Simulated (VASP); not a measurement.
Write the native input for VASP 6.6.1 that does the following.

```yaml
Task: single point
Functional: LDA
Potentials_or_basis: VASP PAW LDA potentials, release 64 (Si, C)
Cutoff: 600 eV
k_mesh: 17 × 17 × 17
Occupations: fermi-dirac, width 0.05 eV
Spin: no spin polarisation
Dipole_correction: no
Further_INCAR_settings: ALGO = Normal; EDIFF = 1e-06; NBANDS = 11
```

The structure of SiC (zincblende type) lies in POSCAR:

```
SiC
1.0
    0.0000000000      2.0741395558      2.0741395558
    2.0741395558      0.0000000000      2.0741395558
    2.0741395558      2.0741395558      0.0000000000
Si C
1 1
Direct
    0.0000000000      0.0000000000      0.0000000000
    0.2500000000      0.2500000000      0.2500000000
```

These files were run (other wordings do the same):

INCAR

```
  PREC = Accurate
  ENCUT = 600
  EDIFF = 1E-6
  ISMEAR = -1
  SIGMA = 0.05
  LREAL = False
  LASPH = True
  NELM = 120
  ALGO = Normal
  ISIF = 2
  LWAVE = False
  LCHARG = False
  GGA = CA
  NBANDS = 11
  GGA_COMPAT = False
```

KPOINTS

```
Automatic mesh
0
Gamma
  17 17 17
```

Potentials or basis: VASP PAW LDA potentials, release 64 (Si, C).

Command:

```bash
$ cat potpaw_LDA.64/Si/POTCAR potpaw_LDA.64/C/POTCAR > POTCAR
$ mpirun -np 1 vasp_std > vasp.out
```

Results of the run:

```
Pressure               : 37.8 GPa
Band gap on the k mesh : 1.21 eV (least direct gap 4.67 eV)
```

Caveat: the cell stands under pressure; an odd mesh through Γ misses points on the zone boundary, where band edges can lie.

It took 22 s on 1 thread of Intel Xeon 8481C, on a shared host, peak memory 0.15 GiB.
